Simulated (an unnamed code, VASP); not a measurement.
# Two plane-wave programs on Sn3O2

Contents of INCAR:

```
SYSTEM = Sn3O2
PREC     = Accurate       ! precision mode
ENCUT    = 600            ! plane-wave cutoff, eV
EDIFF    = 1E-6           ! SCF threshold, eV
ISMEAR   = 0              ! smearing method
SIGMA    = 0.1            ! smearing width, eV
LREAL    = .False.        ! projectors in reciprocal space
LASPH    = .True.         ! aspherical terms in the spheres
NELM     = 100            ! most SCF steps
ALGO     = Normal         ! electronic algorithm
ISIF     = 3              ! what is computed and relaxed
LWAVE    = .False.        ! write WAVECAR
LCHARG   = .False.        ! write CHGCAR
GGA      = PE             ! functional
IBRION   = 2              ! ionic algorithm
NSW      = 90             ! ionic steps
EDIFFG   = -0.04          ! ionic threshold
```

File KPOINTS:

```
Automatic mesh
0
Gamma
  6 6 4
  0 0 0
```

POSCAR

```
Sn3O2
1.0
    4.0604892877      0.0000000000      0.0000000000
   -2.0302446438      3.5164868749      0.0000000000
    0.0000000000      0.0000000000      6.3174617598
Sn O
3 2
Direct
    0.0000000000      0.0000000000      0.0000000000
    0.3333333333      0.6666666667      0.6450000000
    0.6666666667      0.3333333333      0.3550000000
    0.3333333333      0.6666666667      0.2450000000
    0.6666666667      0.3333333333      0.7550000000
```

Input for the unnamed code:

```yaml
crystal:
  lattice:
    - [4.0604892877, 0.0, 0.0]
    - [-2.0302446438, 3.5164868749, 0.0]
    - [0.0, 0.0, 6.3174617598]
  atoms:
    - { symbol: Sn, position: [0.0, 0.0, 0.0] }
    - { symbol: Sn, position: [0.3333333333, 0.6666666667, 0.645] }
    - { symbol: Sn, position: [0.6666666667, 0.3333333333, 0.355] }
    - { symbol: O, position: [0.3333333333, 0.6666666667, 0.245] }
    - { symbol: O, position: [0.6666666667, 0.3333333333, 0.755] }
basis:
  ecutwfc: 420
kpoints:
  mp_grid: { grid: [6, 6, 4] }
hamiltonian:
  xc: pbe
scf:
  occupations: { method: gaussian, width: 0.1 }
  lower_state_search: "off"
output:
  forces: true
  stress: true
  eigenvalues: true
relax:
  adjacent_minimum: "off"
  f_tol: 0.04
  max_steps: 70
  cell: { stress_tol: 0.4 }
```

Alike in both runs: task relaxation of cell and atoms; functional PBE; k mesh 6 × 6 × 4; occupations gaussian, width 0.1 eV; no spin polarisation.

|  | VASP | unnamed code |
| --- | --- | --- |
| version | VASP 6.6.1 | unnamed code |
| potentials or method | VASP PAW PBE potentials, release 64 (Sn_d, O) | scalar-relativistic, plane waves, PAW |
| plane-wave cutoff (eV) | 600 | 420 |
| valence electrons in the cell | 54 | 54 |

VASP gave:

| Property | Result |
| --- | --- |
| gap on the k mesh at the Fermi level, each at its own relaxed structure (eV) | none |
| relaxed volume (Å³/atom) | 18.24 |
| relaxed length of the cell vector where the two differ most in proportion (Å) | 8.998 |

Which values does the unnamed code return?

gap on the k mesh at the Fermi level, each at its own relaxed structure (eV): none; relaxed volume (Å³/atom): 20.35; relaxed length of the cell vector where the two differ most in proportion (Å): 10.457.

A gap of «none» marks a metal or a gap that the smearing closes. One of these differences is far larger than is usual between the two programs; its cause wasn't traced.

Run times:

- unnamed code: 111 s of wall time on 1 thread of an Intel Xeon Platinum 8375C (Ice Lake), started by `dft run input.yaml --threads 1 --pin off --max-ram 2560MiB --backend cpu --events-out ev --progress --plain --runs-dir out`.

Each run was timed once on a host shared with other jobs, which can slow it. The unnamed code's time covers its whole relaxation, of 27 steps. The unnamed code was a development build. These times show the scale of the cost.
